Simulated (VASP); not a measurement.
Set up this calculation in VASP 6.6.1, as the native input.

```
Task                   : single point
Functional             : PBE
Potentials or basis    : VASP PAW PBE potentials, release 64 (Ge_d, Sb, Te)
Cutoff                 : 520 eV
k mesh                 : 11 × 11 × 3
Occupations            : gaussian, width 0.15 eV
Spin                   : no spin polarisation
Dipole correction      : no
Further INCAR settings : ALGO = Normal; EDIFF = 1e-06; NBANDS = 44
```

The structure of Ge2Sb2Te5 lies in POSCAR:

```
Ge2Sb2Te5
1.0
   -4.2638280272      0.0000000000      0.0000000000
   -2.1319140136     -3.6925833890      0.0000000000
    0.0000000000      0.0000000000     17.7657398959
Ge Sb Te
2 2 5
Direct
    0.0000000000      0.0000000000      0.8461330749
    1.0000000000      1.0000000000      0.1707533594
    0.3333333333      0.3333333333      0.6225996374
    0.6666666667      0.6666666667      0.3942867969
    1.0000000000      1.0000000000      0.5084432172
    0.3333333333      0.3333333333      0.2959853493
    0.6666666667      0.6666666667      0.7209010850
    0.3333333333      0.3333333333      0.9257774909
    0.6666666667      0.6666666667      0.0911089434
```

This cell differs from its parent crystal: the distance across one plane changed.

These files were run (other wordings do the same):

INCAR

```
PREC     = Accurate       # precision mode
ENCUT    = 520            # plane-wave cutoff, eV
EDIFF    = 1E-6           # SCF threshold, eV
ISMEAR   = 0              # smearing method
SIGMA    = 0.15           # smearing width, eV
LREAL    = F              # projectors in reciprocal space
LASPH    = T              # aspherical terms in the spheres
NELM     = 80             # most SCF steps
ALGO     = Normal         # electronic algorithm
ISIF     = 2              # what is computed and relaxed
LWAVE    = F              # write WAVECAR
LCHARG   = F              # write CHGCAR
GGA      = PE             # functional
NBANDS   = 44             # bands
```

KPOINTS

```
Automatic mesh
0
Gamma
  11 11 3
```

Potentials or basis: VASP PAW PBE potentials, release 64 (Ge_d, Sb, Te).

The run is started by

```console
$ cat potpaw_PBE.64/Ge_d/POTCAR potpaw_PBE.64/Sb/POTCAR potpaw_PBE.64/Te/POTCAR > POTCAR
$ mpirun -np 1 vasp_std > vasp.out
```

It gave:

* Pressure: 0.2 GPa
* Largest force: 0.036 eV/Å
* Band gap on the k mesh: 0.09 eV (least direct gap 0.13 eV)

Caveat: the cell differs from its parent crystal (the distance across one plane changed); spin-orbit coupling is left out, which moves the levels of the heavy elements; this functional lacks dispersion, which binds layers or chains, so the pressure and a relaxed spacing across them are unreliable.

Wall time 14 min on 1 thread of Intel Xeon 8481C (shared host), peak memory 0.69 GiB.
